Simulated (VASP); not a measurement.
Set up this calculation in VASP 6.6.1, as the native input.

| Quantity | Value |
| --- | --- |
| Task | single point |
| Functional | PBE |
| Potentials or basis | VASP PAW PBE potentials, release 64 (Cs_sv, I) |
| Cutoff | 500 eV |
| k mesh | 2 × 2 × 2 |
| Occupations | gaussian, width 0.01 eV |
| Spin | no spin polarisation |
| Dipole correction | no |
| Further INCAR settings | ALGO = Normal; EDIFF = 1e-06; NBANDS = 15 |

The structure of CsI lies in POSCAR:

```
CsI
1.0
    0.0000000000      4.3710249210      4.3710249210
    4.3710249210      0.0000000000      4.3710249210
    4.3710249210      4.3710249210      0.0000000000
Cs I
1 1
Direct
    0.0000000000      0.0000000000      0.0000000000
    0.2500000000      0.2500000000      0.2500000000
```

These files were run (other wordings do the same):

INCAR

```
SYSTEM = CsI
  PREC = Accurate
  ENCUT = 500
  EDIFF = 1E-6
  ISMEAR = 0
  SIGMA = 0.01
  LREAL = .FALSE.
  LASPH = .TRUE.
  NELM = 120
  ALGO = Normal
  ISIF = 2
  LWAVE = .FALSE.
  LCHARG = .FALSE.
  GGA = PE
  NBANDS = 15
  GGA_COMPAT = .FALSE.
```

KPOINTS

```
Automatic mesh
0
G
  2 2 2
  0 0 0
```

Potentials or basis: VASP PAW PBE potentials, release 64 (Cs_sv, I).

Command:

```sh
$ cat potpaw_PBE.64/Cs_sv/POTCAR potpaw_PBE.64/I/POTCAR > POTCAR
$ mpirun -np 1 vasp_std > vasp.out
```

Results of the run:

```
Pressure               : 0.1 GPa
Band gap on the k mesh : 3.70 eV, indirect (least direct gap 3.83 eV)
```

Caveat: the k points lie up to 0.62 Å⁻¹ apart; spin-orbit coupling is left out, which moves the levels of the heavy elements.

Run time: 29 s on 1 thread of AMD EPYC 7R13 (shared host), peak memory 0.27 GiB.
